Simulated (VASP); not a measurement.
# TmI4 (P-43m) in VASP: a series of runs

Runs on TmI4. Level: PBE. Tasks: single point, relaxation of cell and atoms.

Program: VASP 6.6.1. These are calculated values, not measurements. Logs are shortened: lines on timing, memory, paths and dates and some standing lists are left out, and cuts for length are marked.

## 1. The cell of the first run

The structure is cubic, space group P-43m (No. 215). Conventional cell: a = 6.475 Å, b = 6.475 Å, c = 6.475 Å, α = 90.00°, β = 90.00°, γ = 90.00°. Within 3.7 Å of Tm (site symmetry -43m) lie 4 I at 2.84 Å. I (site symmetry 3m) has 1 Tm at 2.84 Å within 3.7 Å.

The cell was generated, and may not be a known phase.

## 2. Single point, PBE

Contents of INCAR:

```
ALGO = Normal
EDIFF = 1E-6
ENCUT = 500
GGA = PE
GGA_COMPAT = F
ISIF = 2
ISMEAR = 0
LASPH = T
LCHARG = F
LMAXMIX = 6
LREAL = F
LWAVE = F
NBANDS = 26
NELM = 200
PREC = Accurate
SIGMA = 0.1
```

Contents of KPOINTS:

```
k-points
0
Gamma
  6 6 6
```

Contents of POSCAR:

```
TmI4
1.0
    6.4754359813      0.0000000000      0.0000000000
    0.0000000000      6.4754359813      0.0000000000
    0.0000000000      0.0000000000      6.4754359813
Tm I
1 4
Direct
    0.0000000000      0.0000000000      0.0000000000
    0.2531422974      0.2531422974      0.2531422974
    0.7468577026      0.7468577026      0.2531422974
    0.2531422974      0.7468577026      0.7468577026
    0.7468577026      0.2531422974      0.7468577026
```

Potentials or basis: VASP PAW PBE potentials, release 64 (Tm_3, I), 4f in core.

The run is started by

```console
$ cat potpaw_PBE.64/Tm_3/POTCAR potpaw_PBE.64/I/POTCAR > POTCAR
$ mpirun -np 1 vasp_std > vasp.out
```

OUTCAR:

```text
EDIFF = 1E-6
   ENCUT = 500
   GGA = PE
   ISIF = 2
   ISMEAR = 0
   LASPH = T
   LREAL = F
   NELM = 200
   PREC = Accurate

 ion  position               nearest neighbor table
   1  0.000  0.000  0.000-   2 2.84   3 2.84   4 2.84   5 2.84
   2  0.253  0.253  0.253-   1 2.84
   3  0.747  0.747  0.253-   1 2.84
   4  0.253  0.747  0.747-   1 2.84
   5  0.747  0.253  0.747-   1 2.84

  LATTYP: Found a simple cubic cell.
 ALAT       =     6.4754359813

  Lattice vectors:

 A1 = (   6.4754359813,   0.0000000000,   0.0000000000)
 A2 = (   0.0000000000,   6.4754359813,   0.0000000000)
 A3 = (   0.0000000000,   0.0000000000,   6.4754359813)

Analysis of symmetry for initial positions (statically):
=====================================================================
 Subroutine PRICEL returns:
 Original cell was already a primitive cell.

 Routine SETGRP: Setting up the symmetry group for a
 simple cubic supercell.

 Subroutine GETGRP returns: Found 24 space group operations
 (whereof 24 operations were pure point group operations)
 out of a pool of 48 trial point group operations.

The static configuration has the point symmetry T_d .

Analysis of symmetry for dynamics (positions and initial velocities):
=====================================================================
 Subroutine PRICEL returns:
 Original cell was already a primitive cell.

 Routine SETGRP: Setting up the symmetry group for a
 simple cubic supercell.

 Subroutine GETGRP returns: Found 24 space group operations
 (whereof 24 operations were pure point group operations)
 out of a pool of 48 trial point group operations.

The dynamic configuration has the point symmetry T_d .

 Subroutine INISYM returns: Found 24 space group operations
 (whereof 24 operations are pure point group operations),
 and found     1 'primitive' translations

----------------------------------------------------------------------------------------

                                     Primitive cell

  volume of cell :     271.5233

  direct lattice vectors                    reciprocal lattice vectors
     6.475435981  0.000000000  0.000000000     0.154429756  0.000000000  0.000000000
     0.000000000  6.475435981  0.000000000     0.000000000  0.154429756  0.000000000
     0.000000000  0.000000000  6.475435981     0.000000000  0.000000000  0.154429756

  length of vectors
     6.475435981  6.475435981  6.475435981     0.154429756  0.154429756  0.154429756

  position of ions in fractional coordinates (direct lattice)
     0.000000000  0.000000000  0.000000000
     0.253142297  0.253142297  0.253142297
     0.746857703  0.746857703  0.253142297
     0.253142297  0.746857703  0.746857703
     0.746857703  0.253142297  0.746857703

  ion indices of the primitive-cell ions
   primitive index   ion index
                 1           1
                 2           2
                 3           3
                 4           4
                 5           5

----------------------------------------------------------------------------------------

 KPOINTS: k-points

Automatic generation of k-mesh.
 Grid dimensions read from file:
 generate k-points for:    6    6    6

 Generating k-lattice:

  Cartesian coordinates                     Fractional coordinates (reciprocal lattice)
     0.025738293  0.000000000  0.000000000     0.166666667  0.000000000  0.000000000
     0.000000000  0.025738293  0.000000000     0.000000000  0.166666667  0.000000000
     0.000000000  0.000000000  0.025738293     0.000000000  0.000000000  0.166666667

  Length of vectors
     0.025738293  0.025738293  0.025738293

  Shift w.r.t. Gamma in fractional coordinates (k-lattice)
     0.000000000  0.000000000  0.000000000

 Subroutine IBZKPT returns following result:
 ===========================================

 Found     20 irreducible k-points:

 Following reciprocal coordinates:
            Coordinates               Weight
  0.000000  0.000000  0.000000      1.000000
  0.166667  0.000000  0.000000      6.000000
  0.333333  0.000000  0.000000      6.000000
  0.500000  0.000000  0.000000      3.000000
  0.166667  0.166667  0.000000     12.000000
  0.333333  0.166667  0.000000     24.000000
[... 12 lines left out ...]
  0.500000  0.500000  0.333333      6.000000
  0.500000  0.500000  0.500000      1.000000
   k-points           NKPTS =     20   k-points in BZ     NKDIM =     20   number of bands    NBANDS=     26
   number of dos      NEDOS =    301   number of ions     NIONS =      5
   total plane-waves  NPLWV = 110592
   dimension x,y,z NGX =    48 NGY =   48 NGZ =   48
   dimension x,y,z NGXF=    96 NGYF=   96 NGZF=   96
   ions per type =               1   4
   NGX,Y,Z   is equivalent  to a cutoff of  12.32, 12.32, 12.32 a.u.
   NGXF,Y,Z  is equivalent  to a cutoff of  24.65, 24.65, 24.65 a.u.
 SYSTEM =  unknown system
   PREC   = accura    normal or accurate (medium, high low for compatibility)
   ISTART =      0    job   : 0-new  1-cont  2-samecut
   ICHARG =      2    charge: 1-file 2-atom 10-const
   ISPIN  =      1    spin polarized calculation?
   LNONCOLLINEAR =      F non collinear calculations
   LSORBIT =      F    spin-orbit coupling
   LASPH  =      T    aspherical Exc in radial PAW
   ENCUT  =  500.0 eV  36.75 Ry    6.06 a.u.  11.81 11.81 11.81*2*pi/ulx,y,z
   NELM   =    200;   NELMIN=  2; NELMDL= -5     # of ELM steps
   EDIFF  = 0.1E-05   stopping-criterion for ELM
   LREAL  =      F    real-space projection
   EDIFFG = 0.1E-04   stopping-criterion for IOM
   NSW    =      0    number of steps for IOM
   IBRION =     -1    ionic relax: 0-MD 1-quasi-New 2-CG
   NFREE  =      0    steps in history (QN), initial steepest desc. (CG)
   ISIF   =      2    stress and relaxation
   ISYM   =      2    0-nonsym 1-usesym 2-fastsym
   POTIM  = 0.5000    time-step for ionic-motion
   TEBEG  =    0.0;   TEEND  =   0.0 temperature during run
   PSTRESS=    0.0 pullay stress
   NELECT =      37.0000    total number of electrons
   NUPDOWN=      -1.0000    fix difference up-down
   EMIN   =  10.00;   EMAX   =-10.00  energy-range for DOS
   EFERMI =   0.00;   METHOD = LEGACY
   ISMEAR =     0;   SIGMA  =   0.10  broadening in eV -4-tet -1-fermi 0-gaus
   EFERMI_NEDOS =   21; number of points for ismear=-14 and -15
   IALGO  =     38    algorithm
   IMIX   =      4    mixing-type and parameters
     AMIX     =   0.40;   BMIX     =  1.00
     AMIX_MAG =   1.60;   BMIX_MAG =  1.00
  volume/ion in A,a.u.               =      54.30       366.47
  Fermi-wavevector in a.u.,A,eV,Ry     =   0.842441  1.591983  9.656158  0.709708
  Thomas-Fermi vector in A             =   1.957148
   LORBIT       =      0    0 simple, 1 ext, 2 COOP (PROOUT), +10 PAW based schemes
   GGA     = PE    functional components
   LHFCALC =     F    Hartree Fock is set to
   AEXX    =    0.0000 exact exchange contribution
   IVDW    =     0    specifies the selected vdW correction
   LEPSILON=     F    determine dielectric tensor
   LRPA    =     F    only Hartree local field effects (RPA)
 non-spin polarized calculation
 Gauss-broadening in eV      SIGMA  =   0.10
  energy-cutoff  :      500.00
  volume of cell :      271.52
 maximum number of plane-waves:      6931
 NGX is ok and might be reduce to    48
   NGX = 23   NGY = 23   NGZ = 23

 number of electron      37.0000002 magnetization

 Free energy of the ion-electron system (eV)
  ---------------------------------------------------
  ext. energy  EPLUGINS =         0.00000000
  ---------------------------------------------------
  free energy    TOTEN  =       -14.61422204 eV

  energy without entropy =      -14.54474287  energy(sigma->0) =      -14.57948245

 E-fermi :  -0.5126     XC(G=0):  -6.9112

 val. band max:       -0.5213896571   @ k =   0.3333   0.3333   0.0000
 cond. band min:      -0.5002084922   @ k =   0.5000   0.3333   0.1667
 fundamental gap:      0.0211811649
 Fermi energy:        -0.5126042132

 k-point     1 :       0.0000    0.0000    0.0000
  band No.  band energies     occupation
      1     -24.9548      2.00000
      2     -24.9548      2.00000
      3     -24.9548      2.00000
      4     -11.5660      2.00000
      5     -11.1867      2.00000
      6     -11.1867      2.00000
[... 18 lines left out ...]
     25       3.9356      0.00000
     26       6.0791      0.00000

 k-point     2 :       0.1667    0.0000    0.0000
  band No.  band energies     occupation
      1     -24.9548      2.00000
      2     -24.9548      2.00000
      3     -24.9548      2.00000
      4     -11.5431      2.00000
      5     -11.2119      2.00000
      6     -11.1866      2.00000
[... 18 lines left out ...]
     25       4.2785      0.00000
     26       6.2496      0.00000

 k-point     3 :       0.3333    0.0000    0.0000
  band No.  band energies     occupation
      1     -24.9548      2.00000
      2     -24.9547      2.00000
      3     -24.9547      2.00000
      4     -11.4815      2.00000
      5     -11.2779      2.00000
      6     -11.1864      2.00000
[... 18 lines left out ...]
     25       4.9363      0.00000
     26       6.4013      0.00000

 k-point     4 :       0.5000    0.0000    0.0000
  band No.  band energies     occupation
      1     -24.9549      2.00000
      2     -24.9547      2.00000
      3     -24.9547      2.00000
      4     -11.4237      2.00000
      5     -11.3378      2.00000
      6     -11.1863      2.00000
[... 18 lines left out ...]
     25       5.4477      0.00000
     26       6.1339      0.00000
[... 380 lines left out ...]
      1     -24.9549      2.00000
      2     -24.9548      2.00000
      3     -24.9548      2.00000
      4     -11.3514      2.00000
      5     -11.2805      2.00000
      6     -11.2525      2.00000
[... 18 lines left out ...]
     25       5.3277      0.00000
     26       6.1092      0.00000

 k-point    19 :       0.5000    0.5000    0.3333
  band No.  band energies     occupation
      1     -24.9548      2.00000
      2     -24.9548      2.00000
      3     -24.9548      2.00000
      4     -11.3419      2.00000
      5     -11.2613      2.00000
      6     -11.2606      2.00000
[... 18 lines left out ...]
     25       5.2103      0.00000
     26       6.1794      0.00000

 k-point    20 :       0.5000    0.5000    0.5000
  band No.  band energies     occupation
      1     -24.9548      2.00000
      2     -24.9548      2.00000
      3     -24.9548      2.00000
      4     -11.3404      2.00000
      5     -11.2604      2.00000
      6     -11.2604      2.00000
[... 18 lines left out ...]
     25       4.9304      0.00000
     26       6.0526      0.00000

------------------------ aborting loop because EDIFF is reached ----------------------------------------

  FORCE on cell =-STRESS in cart. coord.  units (eV):
  Direction    XX          YY          ZZ          XY          YZ          ZX
  --------------------------------------------------------------------------------------
  -------------------------------------------------------------------------------------
  Total        0.1878512      0.1878512      0.1878512     -0.0000000     -0.0000000     -0.0000000
  in kB        1.1084533      1.1084533      1.1084533     -0.0000000     -0.0000000     -0.0000000
  external PRESSURE =       1.1084533 kB  Pullay stress =       0.0000000 kB

 VOLUME and BASIS-vectors are now :
 -----------------------------------------------------------------------------
  energy-cutoff  :      500.00
  volume of cell :      271.52
      direct lattice vectors                 reciprocal lattice vectors
     6.475435981  0.000000000  0.000000000     0.154429756  0.000000000  0.000000000
     0.000000000  6.475435981  0.000000000     0.000000000  0.154429756  0.000000000
     0.000000000  0.000000000  6.475435981     0.000000000  0.000000000  0.154429756

 POSITION                                       TOTAL-FORCE (eV/Angst)
 -----------------------------------------------------------------------------------
      0.00000      0.00000      0.00000         0.000000     -0.000000     -0.000000
      1.63921      1.63921      1.63921         0.019304      0.019304      0.019304
      4.83623      4.83623      1.63921        -0.019304     -0.019304      0.019304
      1.63921      4.83623      4.83623         0.019304     -0.019304     -0.019304
      4.83623      1.63921      4.83623        -0.019304      0.019304     -0.019304
 -----------------------------------------------------------------------------------
    total drift:                               -0.000000     -0.000000     -0.000000

  FREE ENERGIE OF THE ION-ELECTRON SYSTEM (eV)
  ---------------------------------------------------
  free  energy   TOTEN  =       -14.6142220382 eV

  energy  without entropy=      -14.5447428712  energy(sigma->0) =      -14.57948245
```

Run time: 97 s. Hardware: 1 thread of Intel Xeon Platinum 8488C (Sapphire Rapids), shared host; peak memory 0.38 GiB.

Results:

```yaml
Free_energy: -14.6142 eV
Pressure: 0.1 GPa
Largest_force: 0.033 eV/Å
Band_gap_on_the_k_mesh: zero (an odd number of electrons rules out a gap without spin polarisation)
```

Forces in eV/Å, atoms in the order of the input:
```
Tm   0.000  0.000  0.000
I    0.019  0.019  0.019
I   -0.019 -0.019  0.019
I    0.019 -0.019 -0.019
I   -0.019  0.019 -0.019
```

Levels at points of the mesh, in eV from the Fermi level:
```csv
k point,band 16,band 17,band 18,band 19,band 20,band 21,band 22,band 23
"(0.00, 0.00, 0.00)",-0.32,-0.08,-0.08,-0.08,4.11,4.11,4.34,4.34
"(0.50, 0.00, 0.00)",-0.37,-0.37,-0.08,-0.08,4.06,4.47,4.52,4.52
"(0.50, 0.50, 0.00)",-0.29,-0.29,-0.26,0.07,4.27,4.40,4.45,4.91
"(0.50, 0.50, 0.50)",-0.25,0.08,0.08,0.08,4.28,4.28,4.99,4.99
```

Caveat: spin-orbit coupling is left out, which moves the levels of the heavy elements; the 4f electrons are frozen in the core, so they carry no moment and show no levels; an odd number of electrons without spin polarisation forces a metal; a magnetic or distorted state may lie lower; the run has no spin polarisation. Spin polarisation is off, so any magnetic state and its effect on volume and gap are missing.

## 3. Single point, PBE

This run uses another cell than the first one, of 50.94 Å³/atom.

Contents of INCAR:

```
ALGO = Normal
EDIFF = 1E-6
ENCUT = 500
GGA = PE
GGA_COMPAT = False
ISIF = 2
ISMEAR = 0
LASPH = True
LCHARG = False
LMAXMIX = 6
LREAL = False
LWAVE = False
NBANDS = 26
NELM = 200
PREC = Accurate
SIGMA = 0.2
```

Contents of KPOINTS:

```
k-points
0
Gamma
  3 3 3
```

Contents of POSCAR:

```
TmI4
1.0
    6.3389504269      0.0000000000      0.0000000000
    0.0000000000      6.3389504269      0.0000000000
    0.0000000000      0.0000000000      6.3389504269
Tm I
1 4
Direct
    0.0000000000      0.0000000000      0.0000000000
    0.2599802885      0.2599802885      0.2599802885
    0.7400197115      0.7400197115      0.2599802885
    0.2599802885      0.7400197115      0.7400197115
    0.7400197115      0.2599802885      0.7400197115
```

Potentials or basis: VASP PAW PBE potentials, release 64 (Tm_3, I), 4f in core.

The run is started by

```console
$ cat potpaw_PBE.64/Tm_3/POTCAR potpaw_PBE.64/I/POTCAR > POTCAR
$ mpirun -np 1 vasp_std > vasp.out
```

Wall time 23 s (1 thread of AMD EPYC 9R45 (Zen 5), shared host); peak memory 0.28 GiB.

It converged, with:

```yaml
Free_energy: -14.6858 eV
Pressure: 0.1 GPa
Largest_force: 0.074 eV/Å
Band_gap_on_the_k_mesh: zero (an odd number of electrons rules out a gap without spin polarisation)
```

Forces on the atoms (eV/Å):
```
Tm   0.000  0.000  0.000
I   -0.043 -0.043 -0.043
I    0.043  0.043 -0.043
I   -0.043  0.043  0.043
I    0.043 -0.043  0.043
```

Levels at points of the mesh, in eV from the Fermi level:
| k point | band 15 | band 16 | band 17 | band 18 | band 19 | band 20 | band 21 | band 22 | band 23 | band 24 |
| --- | --- | --- | --- | --- | --- | --- | --- | --- | --- | --- |
| (0.00, 0.00, 0.00) | -0.41 | -0.41 | -0.11 | -0.11 | -0.11 | 3.91 | 3.91 | 4.12 | 4.12 | 4.12 |

Caveat: spin-orbit coupling is left out, which moves the levels of the heavy elements; the 4f electrons are frozen in the core, so they carry no moment and show no levels; an odd number of electrons without spin polarisation forces a metal; a magnetic or distorted state may lie lower; the run has no spin polarisation. Spin polarisation is off, so any magnetic state and its effect on volume and gap are missing.

## 4. Relaxation of cell and atoms, PBE

This run uses another cell than the first one, of 44.93 Å³/atom.

Contents of INCAR:

```
SYSTEM = TmI4
  PREC = Accurate
  ENCUT = 500
  EDIFF = 1E-7
  ISMEAR = 0
  SIGMA = 0.2
  LREAL = .False.
  LASPH = .True.
  NELM = 200
  ALGO = Normal
  ISIF = 3
  LWAVE = .False.
  LCHARG = .False.
  GGA = PE
  IBRION = 2
  NSW = 36
  EDIFFG = -0.08
  GGA_COMPAT = .False.
  NELMIN = 4
  LMAXMIX = 6
```

Contents of KPOINTS:

```
Automatic mesh
0
Gamma
  3 3 3
  0 0 0
```

Contents of POSCAR:

```
TmI4
1.0
    6.0791192000      0.0000000000      0.0000000000
    0.0000000000      6.0791192000      0.0000000000
    0.0000000000      0.0000000000      6.0791192000
Tm I
1 4
Direct
    0.0000000000      0.0000000000      0.0000000000
    0.2500000000      0.2500000000      0.2500000000
    0.7500000000      0.7500000000      0.2500000000
    0.2500000000      0.7500000000      0.7500000000
    0.7500000000      0.2500000000      0.7500000000
```

The run is started by

```console
$ cat potpaw_PBE.64/Tm_3/POTCAR potpaw_PBE.64/I/POTCAR > POTCAR
$ mpirun -np 1 vasp_std > vasp.out
```

Run time: 53 s. Hardware: 1 thread of AMD EPYC 9R45 (Zen 5), shared host; peak memory 0.3 GiB.

The run converged. Its results:

- Free energy: -14.6951 eV
- Relaxed volume: 52.66 Å³/atom
- Relaxed cell: a = 6.409 Å, b = 6.409 Å, c = 6.409 Å, α = 90.00°, β = 90.00°, γ = 90.00°
- Space group after relaxing (to 0.1 Å): P-43m (No. 215)
- Energy gained by relaxing: 182.1 meV/atom
- Ionic steps: 3
- Pressure after relaxing: 0.0 GPa
- Band gap on the k mesh: zero (an odd number of electrons rules out a gap without spin polarisation)

Step by step:
```tsv
step	energy change (eV)	largest force (eV/Å)	pressure (GPa)	volume (Å³)
1	0.0000	2.1884	6.12	224.66
2	-0.7353	0.7029	-1.61	285.24
3	-0.9105	0.0393	0.01	263.28
```

Final structure:
```
CELL_PARAMETERS angstrom
6.40926 0.00000 0.00000
0.00000 6.40926 0.00000
0.00000 0.00000 6.40926
ATOMIC_POSITIONS crystal
Tm 0.00000 0.00000 0.00000
I 0.25684 0.25684 0.25684
I 0.74316 0.74316 0.25684
I 0.25684 0.74316 0.74316
I 0.74316 0.25684 0.74316
```

Levels at points of the mesh, in eV from the Fermi level:
```csv
k point,band 17,band 18,band 19,band 20,band 21,band 22
"(0.00, 0.00, 0.00)",-0.12,-0.12,-0.12,3.97,3.97,4.19
```

Caveat: the volume moved by over 15 % at a fixed basis, so the end points are rough; spin-orbit coupling is left out, which moves the levels of the heavy elements; the 4f electrons are frozen in the core, so they carry no moment and show no levels; an odd number of electrons without spin polarisation forces a metal; a magnetic or distorted state may lie lower; the run has no spin polarisation.

## 5. Summary

| task | cell | k mesh | smearing | gap on the mesh (eV) | pressure (GPa) | largest force (eV/Å) |
| --- | --- | --- | --- | --- | --- | --- |
| single point | a = 6.475 Å, 5 atoms, atomic positions A | 6 × 6 × 6 | gaussian 0.1 eV | none | 0.1 | 0.03 |
| single point | a = 6.339 Å, 5 atoms, atomic positions B | 3 × 3 × 3 | gaussian 0.2 eV | none | 0.1 | 0.07 |
| relaxation of cell and atoms | relaxed from a = 6.079 Å, 5 atoms, atomic positions C | 3 × 3 × 3 | gaussian 0.2 eV | none | 0.0 | - |

Alike in all rows: level PBE; potentials or basis VASP PAW PBE potentials, release 64 (Tm_3, I), 4f in core; no spin polarisation; cutoff (eV) 500.

Caveats: spin-orbit coupling is left out, which moves the levels of the heavy elements; the 4f electrons are frozen in the core, so they carry no moment and show no levels; an odd number of electrons without spin polarisation forces a metal; a magnetic or distorted state may lie lower; the run has no spin polarisation; the volume moved by over 15 % at a fixed basis, so the end points are rough (at least some runs).

Absolute energies hang on the potentials; compare differences alone.

The gap in the log of VASP goes by the Fermi energy; the results here count the filled bands.